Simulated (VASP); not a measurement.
Set up this calculation in VASP 6.6.1, as the native input.

* Task: single point
* Functional: LDA
* Potentials or basis: VASP PAW LDA potentials, release 64 (Fe, As)
* Cutoff: 520 eV
* k mesh: 8 × 6 × 12
* Occupations: gaussian, width 0.01 eV
* Spin: no spin polarisation
* Dipole correction: no
* Further INCAR settings: ALGO = Normal; EDIFF = 1e-07; NBANDS = 27

The structure of FeAs2 lies in POSCAR:

```
FeAs2
1.0
    5.1211285358      0.0000000000      0.0000000000
    0.0000000000      5.7493104378      0.0000000000
    0.0000000000      0.0000000000      2.7462916644
Fe As
2 4
Direct
    0.0000000000      0.0000000000      0.0000000000
    0.5000000000      0.5000000000      0.5000000000
    0.1784520510      0.3599559643      0.0000000000
    0.8215479490      0.6400440357      0.0000000000
    0.6784520510      0.1400440357      0.5000000000
    0.3215479490      0.8599559643      0.5000000000
```

These files were run (other wordings do the same):

INCAR

```
SYSTEM = FeAs2
PREC     = Accurate       ! precision mode
ENCUT    = 520            ! plane-wave cutoff, eV
EDIFF    = 1E-7           ! SCF threshold, eV
ISMEAR   = 0              ! smearing method
SIGMA    = 0.01           ! smearing width, eV
LREAL    = .False.        ! projectors in reciprocal space
LASPH    = .True.         ! aspherical terms in the spheres
NELM     = 80             ! most SCF steps
ALGO     = Normal         ! electronic algorithm
ISIF     = 2              ! what is computed and relaxed
LWAVE    = .False.        ! write WAVECAR
LCHARG   = .False.        ! write CHGCAR
NBANDS   = 27             ! bands
```

KPOINTS

```
regular mesh
0
Gamma
  8 6 12
  0 0 0
```

Potentials or basis: VASP PAW LDA potentials, release 64 (Fe, As).

Run with:

```console
$ cat potpaw_LDA.64/Fe/POTCAR potpaw_LDA.64/As/POTCAR > POTCAR
$ mpirun -np 1 vasp_std > vasp.out
```

It gave:

The pressure is 12.8 GPa, the largest force is 0.042 eV/Å and the band gap on the k mesh is 0.20 eV (least direct gap 0.57 eV).

Caveat: the cell stands under pressure.

It took 11 min on 1 thread of Intel Xeon 8259CL, with other jobs on the host, peak memory 0.33 GiB.
